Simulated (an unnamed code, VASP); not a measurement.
# Two plane-wave programs on PbSe

```
Pb Se
1.0
     0.00000    3.06826    3.06826
     3.06826    0.00000    3.06826
     3.06826    3.06826    0.00000
Pb Se
1 1
Cartesian
  3.0683 3.0683 3.0683
  0.0000 0.0000 0.0000
```

Alike in both runs: task single point; functional r2SCAN; k mesh 10 × 10 × 10; occupations gaussian, width 0.05 eV; no spin polarisation.

|  | VASP | unnamed code |
| --- | --- | --- |
| version | VASP 6.6.1 | unnamed code |
| potentials or method | VASP PAW PBE potentials, release 64 (Pb_d, Se) | scalar-relativistic, plane waves, PAW |
| plane-wave cutoff (eV) | 520 | 500 |
| valence electrons in the cell | 20 | 30 |

|  | VASP | unnamed code | unnamed code less VASP |
| --- | --- | --- | --- |
| gap on the k mesh at the Fermi level (eV) | 0.60 | 0.60 | -0.006 |
| least direct gap on the mesh (eV) | 0.60 | 0.60 | -0.006 |
| pressure (GPa) | 1.1 | 1.1 | 0.00 |

VASP's potentials were made for PBE, not for r2SCAN. The functional is the same, so the differences come from potentials, cutoffs and numerics. VASP's potentials hold 20 valence electrons a cell and the unnamed code's 30, so a difference there can come from the potentials and not from the codes.

Neither program's run includes spin-orbit coupling.

Run times:

- unnamed code: 4.9 s of wall time on 2 threads of an Arm Neoverse V1, started by `dft run input.yaml --threads 2 --pin off --max-ram 2662MiB --backend cpu --events-out ev --progress --plain --runs-dir out`.

Each run was timed once on a host shared with other jobs, which can slow it. A run may also have computed things that aren't shown. The unnamed code was a development build.
